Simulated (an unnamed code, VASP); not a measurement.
**SiC: VASP beside the unnamed code**

POSCAR

```
SiC
1.0
    6.1551186199     -0.0000000058      0.0000000000
   -3.0775593150     -5.3304890853      0.0000000000
    0.0000000000      0.0000000000    -10.0767692094
Si C
16 16
Direct
    0.1666666667      0.3333333333      0.0621623809
    0.6666666667      0.3333333333      0.0621623809
    0.1666666667      0.8333333333      0.0621623809
    0.6666666667      0.8333333333      0.0621623809
    0.8333333333      0.1666666667      0.5621623809
    0.3333333333      0.1666666667      0.5621623809
    0.8333333333      0.6666666667      0.5621623809
    0.3333333333      0.6666666667      0.5621623809
    0.0000000000      0.0000000000      0.3121068174
    0.5000000000      0.0000000000      0.3121068174
    0.0000000000      0.5000000000      0.3121068174
    0.5000000000      0.5000000000      0.3121068174
    0.0000000000      0.5000000000      0.8121068174
    0.5000000000      0.5000000000      0.8121068174
    0.0000000000      1.0000000000      0.8121068174
    0.5000000000      1.0000000000      0.8121068174
    0.1666666667      0.3333333333      0.2501959953
    0.6666666667      0.3333333333      0.2501959953
    0.1666666667      0.8333333333      0.2501959953
    0.6666666667      0.8333333333      0.2501959953
    0.8333333333      0.1666666667      0.7501959953
    0.3333333333      0.1666666667      0.7501959953
    0.8333333333      0.6666666667      0.7501959953
    0.3333333333      0.6666666667      0.7501959953
    0.5000000000      0.0000000000      0.4995358063
    0.0000000000      0.0000000000      0.4995358063
    0.5000000000      0.5000000000      0.4995358063
    0.0000000000      0.5000000000      0.4995358063
    0.5000000000      0.5000000000      0.9995358063
    0.0000000000      0.5000000000      0.9995358063
    0.5000000000      1.0000000000      0.9995358063
    0.0000000000      1.0000000000      0.9995358063
```

Contents of INCAR.step1:

```
SYSTEM = SiC
PREC = Accurate
ENCUT = 520
ISMEAR = 0
SIGMA = 0.01
LREAL = Auto
LASPH = .TRUE.
NELM = 100
NBANDS = 86
GGA = PE
ALGO = Normal
EDIFF = 1E-4
LWAVE = .TRUE.
LCHARG = .FALSE.
```

File INCAR.step2:

```
SYSTEM = SiC
PREC = Accurate
ENCUT = 520
EDIFF = 1E-6
ISMEAR = 0
SIGMA = 0.01
LREAL = Auto
LASPH = .TRUE.
NELM = 100
ALGO = Normal
ISIF = 2
LWAVE = .FALSE.
LCHARG = .TRUE.
METAGGA = R2SCAN
LMIXTAU = .TRUE.
LELF = .TRUE.
LVHAR = .TRUE.
NBANDS = 86
ISTART = 1
```

The input KPOINTS:

```
Automatic mesh
0
G
  2 2 2
  0 0 0
```

Input for the unnamed code:

```yaml
crystal:
  lattice:
    - [6.1551186199, -5.8e-09, 0.0]
    - [-3.077559315, -5.3304890853, 0.0]
    - [0.0, 0.0, -10.0767692094]
  atoms:
    - { symbol: Si, position: [0.1666666667, 0.3333333333, 0.0621623809] }
    - { symbol: Si, position: [0.6666666667, 0.3333333333, 0.0621623809] }
    - { symbol: Si, position: [0.1666666667, 0.8333333333, 0.0621623809] }
    - { symbol: Si, position: [0.6666666667, 0.8333333333, 0.0621623809] }
    - { symbol: Si, position: [0.8333333333, 0.1666666667, 0.5621623809] }
    - { symbol: Si, position: [0.3333333333, 0.1666666667, 0.5621623809] }
    - { symbol: Si, position: [0.8333333333, 0.6666666667, 0.5621623809] }
    - { symbol: Si, position: [0.3333333333, 0.6666666667, 0.5621623809] }
    - { symbol: Si, position: [0.0, 0.0, 0.3121068174] }
    - { symbol: Si, position: [0.5, 0.0, 0.3121068174] }
    - { symbol: Si, position: [0.0, 0.5, 0.3121068174] }
    - { symbol: Si, position: [0.5, 0.5, 0.3121068174] }
    - { symbol: Si, position: [0.0, 0.5, 0.8121068174] }
    - { symbol: Si, position: [0.5, 0.5, 0.8121068174] }
    - { symbol: Si, position: [0.0, 1.0, 0.8121068174] }
    - { symbol: Si, position: [0.5, 1.0, 0.8121068174] }
    - { symbol: C, position: [0.1666666667, 0.3333333333, 0.2501959953] }
    - { symbol: C, position: [0.6666666667, 0.3333333333, 0.2501959953] }
    - { symbol: C, position: [0.1666666667, 0.8333333333, 0.2501959953] }
    - { symbol: C, position: [0.6666666667, 0.8333333333, 0.2501959953] }
    - { symbol: C, position: [0.8333333333, 0.1666666667, 0.7501959953] }
    - { symbol: C, position: [0.3333333333, 0.1666666667, 0.7501959953] }
    - { symbol: C, position: [0.8333333333, 0.6666666667, 0.7501959953] }
    - { symbol: C, position: [0.3333333333, 0.6666666667, 0.7501959953] }
    - { symbol: C, position: [0.5, 0.0, 0.4995358063] }
    - { symbol: C, position: [0.0, 0.0, 0.4995358063] }
    - { symbol: C, position: [0.5, 0.5, 0.4995358063] }
    - { symbol: C, position: [0.0, 0.5, 0.4995358063] }
    - { symbol: C, position: [0.5, 0.5, 0.9995358063] }
    - { symbol: C, position: [0.0, 0.5, 0.9995358063] }
    - { symbol: C, position: [0.5, 1.0, 0.9995358063] }
    - { symbol: C, position: [0.0, 1.0, 0.9995358063] }
basis:
  ecutwfc: 500
  xc_grid: 3
kpoints:
  mp_grid: { grid: [2, 2, 2], shift: [0.0, 0.0, 0.0] }
hamiltonian:
  xc: r2scan
scf:
  occupations: { method: gaussian, width: 0.01 }
output:
  forces: true
  stress: true
  eigenvalues: true
  write_density: true
  write_potential: true
  elf: true
  volumetric_format: npy
```

Alike in both runs: task single point; functional r2SCAN; k mesh 2 × 2 × 2; occupations gaussian, width 0.01 eV; no spin polarisation.

|  | VASP | unnamed code |
| --- | --- | --- |
| version | VASP 6.6.1 | unnamed code |
| potentials or method | VASP PAW PBE potentials, release 64 (Si, C) | scalar-relativistic, plane waves, PAW |
| plane-wave cutoff (eV) | 520 | 500 |
| valence electrons in the cell | 128 | 128 |

```csv
,VASP,unnamed code,unnamed code less VASP
gap on the k mesh at the Fermi level (eV),2.59,2.58,-0.011
least direct gap on the mesh (eV),2.59,2.58,-0.011
pressure (GPa),0.0,0.1,+0.15
"traceless stress, the component that is largest in VASP (GPa)",-0.93,-0.87,+0.067
rms of the force components (eV/Å),0.021,0.022,+0.0001
```

VASP's potentials were made for PBE, not for r2SCAN. Atom by atom the forces differ by 0.002 eV/Å (rms over components).

The k mesh is coarse, so the values compare programs but aren't converged.

Cost of the runs:

|  | VASP | unnamed code |
| --- | --- | --- |
| wall time | not given | 5 s |
| run on | 1 core | 8 threads |
| processor | Intel Xeon 6975P-C (Granite Rapids) | Intel Xeon Platinum 8259CL (Skylake/Cascade Lake) |
| launch command | `mpirun -np 1 vasp_std > vasp.out` | `dft run input.yaml --threads 8 --pin off --max-ram 20480MiB --backend cpu --events-out ev --progress --plain --runs-dir out` |

Each time is that of a single run on a host shared with other jobs, which can slow it. A run may also have computed things that aren't shown. The unnamed code was a development build.
